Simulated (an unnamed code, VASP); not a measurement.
# MgO in VASP and in the unnamed code

Contents of INCAR:

```
ALGO = Normal
EDIFF = 1E-6
ENCUT = 600
GGA = PS
GGA_COMPAT = False
ISIF = 2
ISMEAR = 0
LASPH = True
LCHARG = False
LREAL = False
LWAVE = False
NBANDS = 11
NELM = 120
PREC = Accurate
SIGMA = 0.01
```

File KPOINTS:

```
k-points
0
Gamma
  8 8 8
```

File POSCAR:

```
MgO
1.0
    0.0000000000      2.0863042966      2.1207675876
    2.0863042966      0.0000000000      2.1207675876
    2.0863042966      2.0863042966      0.0000000000
Mg O
1 1
Direct
    0.0000000000      0.0000000000      0.0000000000
    0.5000000000      0.5000000000      0.5000000000
```

Input for the unnamed code:

```yaml
crystal:
  lattice:
    - [0.0, 2.0863042966, 2.1207675876]
    - [2.0863042966, 0.0, 2.1207675876]
    - [2.0863042966, 2.0863042966, 0.0]
  atoms:
    - { symbol: Mg, position: [0.0, 0.0, 0.0] }
    - { symbol: O, position: [0.5, 0.5, 0.5] }
basis:
  ecutwfc: 420
kpoints:
  mp_grid: { grid: [8, 8, 8] }
  band_path:
    path:
      - [0.0, 0.0, 0.0]
      - [0.0, 0.0, 0.0]
      - [0.0, 0.0, 0.0]
      - [0.0, 0.0, 0.0]
      - [0.0, 0.0, 0.0]
      - [0.0, 0.0, 0.0]
      - [0.0, 0.0, 0.0]
      - [0.0, 0.0, 0.0]
      - [0.0, 0.0, 0.0]
      - [0.0, 0.0, 0.0]
      - [0.0, 0.0, 0.0]
      - [0.0, 0.0, 0.0]
      - [0.0, 0.0, 0.0]
      - [0.0, 0.0, 0.0]
      - [0.0, 0.0, 0.0]
      - [0.0, 0.0, 0.0]
      - [0.0, 0.0, 0.0]
      - [0.0, 0.0, 0.0]
      - [0.0, 0.0, 0.0]
      - [0.0, 0.0, 0.0]
      - [0.0, 0.0, 0.0]
      - [0.0, 0.0, 0.0]
      - [0.0, 0.0, 0.0]
      - [0.0, 0.0, 0.0]
      - [0.0, 0.0, 0.0]
      - [0.0, 0.0, 0.0]
      - [0.3, 0.3, 0.0]
      - [0.3166666667, 0.3166666667, 0.0]
      - [0.3333333333, 0.3333333333, 0.0]
      - [0.35, 0.35, 0.0]
      - [0.3666666667, 0.3666666667, 0.0]
      - [0.3833333333, 0.3833333333, 0.0]
      - [0.4, 0.4, 0.0]
      - [0.4166666667, 0.4166666667, 0.0]
      - [0.4333333333, 0.4333333333, 0.0]
      - [0.45, 0.45, 0.0]
      - [0.4666666667, 0.4666666667, 0.0]
      - [0.4833333333, 0.4833333333, 0.0]
      - [0.5, 0.5, 0.0]
      - [0.0, 0.3, 0.3]
      - [0.0, 0.3166666667, 0.3166666667]
      - [0.0, 0.3333333333, 0.3333333333]
      - [0.0, 0.35, 0.35]
      - [0.0, 0.3666666667, 0.3666666667]
      - [0.0, 0.3833333333, 0.3833333333]
      - [0.0, 0.4, 0.4]
      - [0.0, 0.4166666667, 0.4166666667]
      - [0.0, 0.4333333333, 0.4333333333]
      - [0.0, 0.45, 0.45]
      - [0.0, 0.4666666667, 0.4666666667]
      - [0.0, 0.4833333333, 0.4833333333]
      - [0.0, 0.5, 0.5]
      - [0.5, 0.5, 0.5]
      - [0.5, 0.5, 0.5]
      - [0.5, 0.5, 0.5]
      - [0.5, 0.5, 0.5]
      - [0.5, 0.5, 0.5]
      - [0.5, 0.5, 0.5]
      - [0.5, 0.5, 0.5]
      - [0.5, 0.5, 0.5]
      - [0.5, 0.5, 0.5]
      - [0.5, 0.5, 0.5]
      - [0.5, 0.5, 0.5]
      - [0.5, 0.5, 0.5]
      - [0.5, 0.5, 0.5]
      - [0.0, 0.0, 0.5]
      - [0.0, 0.0, 0.5]
      - [0.0, 0.0, 0.5]
      - [0.0, 0.0, 0.5]
      - [0.0, 0.0, 0.5]
      - [0.0, 0.0, 0.5]
      - [0.0, 0.0, 0.5]
      - [0.0, 0.0, 0.5]
      - [0.0, 0.0, 0.5]
      - [0.0, 0.0, 0.5]
      - [0.0, 0.0, 0.5]
      - [0.0, 0.0, 0.5]
      - [0.0, 0.0, 0.5]
      - [0.5, 0.5, 0.5]
      - [0.5, 0.5, 0.5]
      - [0.5, 0.5, 0.5]
      - [0.5, 0.5, 0.5]
      - [0.5, 0.5, 0.5]
      - [0.5, 0.5, 0.5]
      - [0.5, 0.5, 0.5]
      - [0.5, 0.5, 0.5]
      - [0.5, 0.5, 0.5]
      - [0.5, 0.5, 0.5]
      - [0.5, 0.5, 0.5]
      - [0.5, 0.5, 0.5]
      - [0.5, 0.5, 0.5]
      - [0.0, 0.0, 0.5]
      - [0.0, 0.0, 0.5]
      - [0.0, 0.0, 0.5]
      - [0.0, 0.0, 0.5]
      - [0.0, 0.0, 0.5]
      - [0.0, 0.0, 0.5]
      - [0.0, 0.0, 0.5]
      - [0.0, 0.0, 0.5]
      - [0.0, 0.0, 0.5]
      - [0.0, 0.0, 0.5]
      - [0.0, 0.0, 0.5]
      - [0.0, 0.0, 0.5]
      - [0.0, 0.0, 0.5]
    npoints: 1
hamiltonian:
  xc: pbesol
  pseudopotentials: { kind: paw, paw: { folder: soft_1 } }
scf:
  occupations: { method: fixed }
  n_extra_bands: 5
output:
  eigenvalues: true
```

Alike in both runs: task single point; functional PBEsol; k mesh 8 × 8 × 8; no spin polarisation.

```csv
,VASP,unnamed code
version,VASP 6.6.1,unnamed code
potentials or method,"VASP PAW PBE potentials, release 64 (Mg, O)","scalar-relativistic, plane waves, PAW"
plane-wave cutoff (eV),600,420
occupations,"gaussian, width 0.01 eV",fixed
valence electrons in the cell,8,16
```

```csv
,VASP,unnamed code,unnamed code less VASP
gap on the k mesh at the Fermi level (eV),4.73,4.73,+0.004
least direct gap on the mesh (eV),4.73,4.73,+0.004
```

VASP's potentials were made for PBE, not for PBEsol, and the unnamed code warns of the same on its side. VASP's potentials hold 8 valence electrons a cell and the unnamed code's 16, so a difference there can come from the potentials and not from the codes.

How long it took:

- unnamed code: 0.58 s of wall time on 4 threads of an Arm Neoverse V1, started by `dft run input.yaml --threads 4 --pin off --max-ram 10240MiB --backend cpu --events-out ev --progress --plain --runs-dir out`.

Each time is that of a single run on a host shared with other jobs, which can slow it. A time includes anything else that the run computed. The unnamed code was a development build. These times show the scale of the cost.
